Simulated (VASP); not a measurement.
Write the native input for VASP 6.6.1 that does the following.

* Task: single point
* Functional: PBE
* Potentials or basis: VASP PAW PBE potentials, release 64 (Hf_pv, H)
* Cutoff: 500 eV
* k mesh: 5 × 5 × 5
* Occupations: gaussian, width 0.2 eV
* Spin: no spin polarisation
* Dipole correction: no
* Further INCAR settings: ALGO = Normal; EDIFF = 1e-06; NBANDS = 30

The structure of Hf4H3 lies in POSCAR:

```
Hf4H3
1.0
   -2.2326999710      2.2326999710      4.6719738721
    2.2326999710     -2.2326999710      4.6719738721
    2.2326999710      2.2326999710     -4.6719738721
Hf H
4 3
Direct
    0.2479365372      0.2479365372      0.0000000000
    0.5000000000      0.0000000000      0.5000000000
    0.0000000000      0.5000000000      0.5000000000
    0.7520634628      0.7520634628      0.0000000000
    0.7500000000      0.2500000000      0.5000000000
    0.2500000000      0.7500000000      0.5000000000
    0.5000000000      0.5000000000      0.0000000000
```

The cell was generated, and may not be a known phase.

These files were run (other wordings do the same):

INCAR

```
PREC = Accurate
ENCUT = 500
EDIFF = 1E-6
ISMEAR = 0
SIGMA = 0.2
LREAL = False
LASPH = True
NELM = 120
ALGO = Normal
ISIF = 2
LWAVE = False
LCHARG = True
GGA = PE
LELF = True
LVHAR = True
NBANDS = 30
GGA_COMPAT = False
```

KPOINTS

```
regular mesh
0
Gamma
  5 5 5
```

Potentials or basis: VASP PAW PBE potentials, release 64 (Hf_pv, H).

Launch:

```console
$ cat potpaw_PBE.64/Hf_pv/POTCAR potpaw_PBE.64/H/POTCAR > POTCAR
$ mpirun -np 1 vasp_std > vasp.out
```

Results of the run:

```json
{
  "Pressure": "-0.7 GPa",
  "Largest force": "0.006 eV/Å",
  "Band gap on the k mesh": "zero (an odd number of electrons rules out a gap without spin polarisation)"
}
```

Caveat: spin-orbit coupling is left out, which moves the levels of the heavy elements; an odd number of electrons without spin polarisation forces a metal; a magnetic or distorted state may lie lower.

Run time: 2.8 min on 1 thread of Intel Xeon 8481C, with other jobs on the host, peak memory 0.26 GiB.
